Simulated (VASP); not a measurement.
Input of a VASP 6.6.1 run:

File INCAR:

```
PREC = Accurate ; ENCUT = 520
EDIFF = 1E-6 ; ISMEAR = 0
SIGMA = 0.02 ; LREAL = False
LASPH = True ; NELM = 120
ALGO = Normal ; ISIF = 2
LWAVE = False ; LCHARG = True
LDIPOL = True ; IDIPOL = 3
DIPOL = 0.5 0.5 0.500 ; GGA = PE
IVDW = 12 ; LELF = True
LVHAR = True ; LVACPOTAV = True
NBANDS = 19 ; GGA_COMPAT = False
NELMDL = -8
```

File KPOINTS:

```
regular mesh
0
Gamma
  9 9 1
```

Contents of POSCAR:

```
TiO2
1.0
    2.9270000000      0.0000000000      0.0000000000
   -1.4635000000      2.5348563569      0.0000000000
    0.0000000000      0.0000000000     32.0000000000
Ti O
1 2
Direct
    0.0000000000      0.0000000000      0.5000000000
    0.3333333333      0.6666666667      0.5315937500
    0.6666666667      0.3333333333      0.4684062500
```

Potentials or basis: VASP PAW PBE potentials, release 64 (Ti_sv, O).

Launch:

```bash
$ cat potpaw_PBE.64/Ti_sv/POTCAR potpaw_PBE.64/O/POTCAR > POTCAR
$ mpirun -np 1 vasp_std > vasp.out
```

Q: Estimate the dispersion energy per atom.

A: -0.139 eV.

Q: What does it give for the ionisation potential of the upper face?

A: 8.58 eV.

Forces in eV/Å, atoms in the order of the input:
```
Ti   0.000  0.000  0.000
O    0.000  0.000 -0.372
O    0.000  0.000  0.372
```

The PBE+D3(BJ) single point behind this (3 atoms in its input) needed 68 s of wall time on one MPI rank of Intel Xeon 6975P-C (Granite Rapids). The host was shared with other jobs, which can slow a run.
